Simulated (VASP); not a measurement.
Set up this calculation in VASP 6.6.1, as the native input.

```yaml
Task: single point
Functional: PBE
Potentials_or_basis: VASP PAW PBE potentials, release 64 (Cl, O)
Cutoff: 600 eV
k_mesh: 31 × 31 × 31
Occupations: fermi-dirac, width 0.0612256 eV
Spin: no spin polarisation
Dipole_correction: no
Further_INCAR_settings: ALGO = Normal; EDIFF = 1e-06; NBANDS = 17
```

The structure of Cl2O (antifluorite type) lies in POSCAR:

```
Cl2O
1.0
    0.0000000000      2.9487405529      2.9487405529
    2.9487405529      0.0000000000      2.9487405529
    2.9487405529      2.9487405529      0.0000000000
Cl O
2 1
Direct
    0.2500000000      0.2500000000      0.2500000000
    0.7500000000      0.7500000000      0.7500000000
    0.0000000000      0.0000000000      0.0000000000
```

The input as run:

INCAR

```
SYSTEM = Cl2O
ALGO = Normal
EDIFF = 1E-6
ENCUT = 600
GGA = PE
GGA_COMPAT = .False.
ISIF = 2
ISMEAR = -1
LASPH = .True.
LCHARG = .True.
LELF = .True.
LREAL = .False.
LVHAR = .True.
LWAVE = .False.
NBANDS = 17
NELM = 120
PREC = Accurate
SIGMA = 0.06122561905347299
```

KPOINTS

```
k-points
0
Gamma
  31 31 31
  0 0 0
```

Potentials or basis: VASP PAW PBE potentials, release 64 (Cl, O).

Launch:

```sh
$ cat potpaw_PBE.64/Cl/POTCAR potpaw_PBE.64/O/POTCAR > POTCAR
$ mpirun -np 1 vasp_std > vasp.out
```

Results of the run:

```json
{
  "Pressure": "2.8 GPa",
  "Band gap on the k mesh": "zero (bands 10 and 11 overlap by 0.35 eV)"
}
```

Run time: 19 min on 1 thread of Oxide Virtual Turin-like Processor (shared host), peak memory 0.73 GiB.
